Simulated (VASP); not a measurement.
A run of VASP 6.6.1 is set up as follows.

The input INCAR:

```
ALGO = Normal
EDIFF = 1E-6
ENCUT = 400
GGA = PE
GGA_COMPAT = False
ISIF = 2
ISMEAR = -1
ISPIN = 2
LASPH = True
LCHARG = False
LORBIT = 11
LREAL = False
LWAVE = False
MAGMOM = 0 0 0 0 0 0 0 0 1 0 0 0 0
NBANDS = 60
NELM = 200
PREC = Accurate
SIGMA = 0.05
```

KPOINTS

```
k-points
0
Gamma
  1 1 1
```

POSCAR

```
Na9Se4
1.0
    6.8090000000      0.0000000000      0.0000000000
    0.0000000000      6.8090000000      0.0000000000
    0.0000000000      0.0000000000      6.8090000000
Na Se
9 4
Direct
    0.2569834043      0.2097517991      0.0843148774
    0.7894845058      0.7368482890      0.6884711411
    0.8280511088      1.0978117198      0.2847701571
    0.1847701571      0.1138786900      0.6576589808
    0.7008958731      0.2049787047      0.7285798208
    0.4543104714      0.9145836393      0.1304743722
    0.2088412395      0.6135849611      0.7141724189
    0.4769129094      0.4679101190      0.3819209869
   -0.0962549567      0.5819356734      0.1085034513
    0.0465413423     -0.0390953150     -0.0161991482
    0.5364370686      0.5699221618      0.0003084153
    0.4733294169     -0.1096489940      0.5966221178
   -0.0010133647      0.4017623733      0.4813922749
```

Potentials or basis: VASP PAW PBE potentials, release 64 (Na_pv, Se).

Run with:

```bash
$ cat potpaw_PBE.64/Na_pv/POTCAR potpaw_PBE.64/Se/POTCAR > POTCAR
$ mpirun -np 1 vasp_gam > vasp.out
```

Estimate the net moment.

0.96 μB per cell.

Predict the pressure.

6.4 GPa.

Estimate the site moments.

Na +0.02, +0.01, +0.04, +0.03 (each value once); Se +0.01, +0.04 (each value once) μB.

Stress tensor (GPa, compression positive):
```
 7.18 -0.82  1.14
-0.82  7.78 -0.63
 1.14 -0.63  4.38
```

Caveat: the k points lie up to 0.92 Å⁻¹ apart, too coarse for converged energies, forces and pressures; a moment this small can come from the mesh or the smearing; the atoms stand as in a frame of molecular dynamics.

The PBE single point behind this (13 atoms in its input) took 54 s on one MPI rank of Intel Xeon (Emerald Rapids). The host was shared with other jobs, which can slow a run.
